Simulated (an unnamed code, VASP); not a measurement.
**Mg16CO: VASP beside the unnamed code**

INCAR

```
SYSTEM = Mg16CO
PREC = Accurate
ENCUT = 520
EDIFF = 1E-7
ISMEAR = 0
SIGMA = 0.1
LREAL = Auto
LASPH = .TRUE.
NELM = 60
ALGO = Fast
ISIF = 2
LWAVE = .FALSE.
LCHARG = .FALSE.
LDIPOL = .TRUE.
IDIPOL = 3
DIPOL = 0.5 0.5 0.329
GGA = PE
IVDW = 12
NBANDS = 36
```

Contents of KPOINTS:

```
Automatic mesh
0
G
  6 6 1
  0 0 0
```

The input POSCAR:

```
Mg16CO
1.0
    6.3015062463      0.0000000000      0.0000000000
   -3.1507531232      5.4572644914      0.0000000000
    0.0000000000      0.0000000000     26.3584034914
Mg O C
16 1 1
Direct
    0.3333333333      0.1666666667      0.1517542594
    0.3333333333      0.6666666667      0.1517542594
    0.8333333333      0.1666666667      0.1517542594
    0.8333333333      0.6666666667      0.1517542594
    0.1666666667      0.3333333333      0.2475244132
    0.1666666667      0.8333333333      0.2475244132
    0.6666666667      0.3333333333      0.2475244132
    0.6666666667      0.8333333333      0.2475244132
    0.3333333333      0.1666666667      0.3421844648
    0.3333333333      0.6666666667      0.3421844648
    0.8333333333      0.1666666667      0.3421844648
    0.8333333333      0.6666666667      0.3421844648
    0.1666666667      0.3333333333      0.4404061686
    0.1666666667      0.8333333333      0.4404061686
    0.6666666667      0.3333333333      0.4404061686
    0.6666666667      0.8333333333      0.4404061686
    0.3333333333      0.4166666667      0.5769850020
    0.3333333333      0.4166666667      0.6206143516
```

Input for the unnamed code:

```yaml
crystal:
  lattice:
    - [6.3015062463, 0.0, 0.0]
    - [-3.1507531232, 5.4572644914, 0.0]
    - [0.0, 0.0, 26.3584034914]
  atoms:
    - { symbol: Mg, position: [0.3333333333, 0.1666666667, 0.1517542594] }
    - { symbol: Mg, position: [0.3333333333, 0.6666666667, 0.1517542594] }
    - { symbol: Mg, position: [0.8333333333, 0.1666666667, 0.1517542594] }
    - { symbol: Mg, position: [0.8333333333, 0.6666666667, 0.1517542594] }
    - { symbol: Mg, position: [0.1666666667, 0.3333333333, 0.2475244132] }
    - { symbol: Mg, position: [0.1666666667, 0.8333333333, 0.2475244132] }
    - { symbol: Mg, position: [0.6666666667, 0.3333333333, 0.2475244132] }
    - { symbol: Mg, position: [0.6666666667, 0.8333333333, 0.2475244132] }
    - { symbol: Mg, position: [0.3333333333, 0.1666666667, 0.3421844648] }
    - { symbol: Mg, position: [0.3333333333, 0.6666666667, 0.3421844648] }
    - { symbol: Mg, position: [0.8333333333, 0.1666666667, 0.3421844648] }
    - { symbol: Mg, position: [0.8333333333, 0.6666666667, 0.3421844648] }
    - { symbol: Mg, position: [0.1666666667, 0.3333333333, 0.4404061686] }
    - { symbol: Mg, position: [0.1666666667, 0.8333333333, 0.4404061686] }
    - { symbol: Mg, position: [0.6666666667, 0.3333333333, 0.4404061686] }
    - { symbol: Mg, position: [0.6666666667, 0.8333333333, 0.4404061686] }
    - { symbol: O, position: [0.3333333333, 0.4166666667, 0.576985002] }
    - { symbol: C, position: [0.3333333333, 0.4166666667, 0.6206143516] }
basis:
  ecutwfc: 420
kpoints:
  mp_grid: { grid: [6, 6, 1] }
hamiltonian:
  xc: pbe
  dispersion: d3bj
scf:
  occupations: { method: gaussian, width: 0.1 }
output:
  forces: true
  eigenvalues: true
efield:
  axis: 3
  dipole_correction: true
  ramp_width: 0.04
```

Alike in both runs: task single point; functional PBE; dispersion D3(BJ); k mesh 6 × 6 × 1; occupations gaussian, width 0.1 eV; no spin polarisation.

|  | VASP | unnamed code |
| --- | --- | --- |
| version | VASP 6.6.1 | unnamed code |
| potentials or method | VASP PAW PBE potentials, release 64 (Mg, O, C) | scalar-relativistic, plane waves, PAW |
| plane-wave cutoff (eV) | 520 | 420 |
| valence electrons in the cell | 42 | 170 |

|  | VASP | unnamed code | unnamed code less VASP |
| --- | --- | --- | --- |
| gap on the k mesh at the Fermi level (eV) | none | none | - |
| rms of the force components (eV/Å) | 0.146 | 0.302 | +0.1564 |

Atom by atom the forces differ by 0.161 eV/Å (rms over components). A gap of «none» marks a metal or a gap that the smearing closes. One of these differences is far larger than is usual between the two programs; its cause wasn't traced. VASP's potentials hold 42 valence electrons a cell and the unnamed code's 170, so a difference there can come from the potentials and not from the codes.

Noted on VASP's run: the standard files for N, O and F lose accuracy on very short bonds.

Run times:

|  | VASP | unnamed code |
| --- | --- | --- |
| wall time | not given | 36 s |
| run on | 1 core | 4 threads |
| processor | virtual AMD Turin | Intel Xeon Platinum 8259CL (Skylake/Cascade Lake) |
| launch command | `mpirun -np 1 vasp_std > vasp.out` | `dft run input.yaml --threads 4 --pin off --max-ram 12288MiB --backend cpu --events-out ev --progress --plain --runs-dir out` |

Each time is that of a single run on a host shared with other jobs, which can slow it. A time includes anything else that the run computed. The unnamed code was a development build.
